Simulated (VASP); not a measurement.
Wanted: the native input for a VASP 6.6.1 run.

```yaml
Task: single point
Functional: PBE
Potentials_or_basis: VASP PAW PBE potentials, release 64 (Li_sv, F)
Cutoff: 750 eV
k_mesh: 4 × 4 × 4
Occupations: gaussian, width 0.01 eV
Spin: no spin polarisation
Dipole_correction: no
Further_INCAR_settings: ALGO = Normal; EDIFF = 1e-06; NBANDS = 12
```

The structure of LiF lies in POSCAR:

```
LiF
1.0
    0.0000000000      1.9719068400      1.9719068400
    1.9719068400      0.0000000000      1.9719068400
    1.9719068400      1.9719068400      0.0000000000
Li F
1 1
Direct
    0.0000000000      0.0000000000      0.0000000000
    0.5000000000      0.5000000000      0.5000000000
```

These files were run (other wordings do the same):

INCAR

```
SYSTEM = LiF
ALGO = Normal
EDIFF = 1E-6
ENCUT = 750
GGA = PE
GGA_COMPAT = .FALSE.
ISIF = 2
ISMEAR = 0
LASPH = .TRUE.
LCHARG = .TRUE.
LELF = .TRUE.
LREAL = .FALSE.
LVHAR = .TRUE.
LWAVE = .FALSE.
NBANDS = 12
NELM = 120
PREC = Accurate
SIGMA = 0.01
```

KPOINTS

```
k-points
0
G
  4 4 4
  0 0 0
```

Potentials or basis: VASP PAW PBE potentials, release 64 (Li_sv, F).

The run is started by

```console
$ cat potpaw_PBE.64/Li_sv/POTCAR potpaw_PBE.64/F/POTCAR > POTCAR
$ mpirun -np 1 vasp_std > vasp.out
```

It gave:

```yaml
Pressure: 6.9 GPa
Band_gap_on_the_k_mesh: 9.66 eV
```

Caveat: the k points lie up to 0.69 Å⁻¹ apart.

Run time: 3.7 s on 1 thread of AMD EPYC 7R13 Processor (Zen 3) (shared host), peak memory 0.11 GiB.
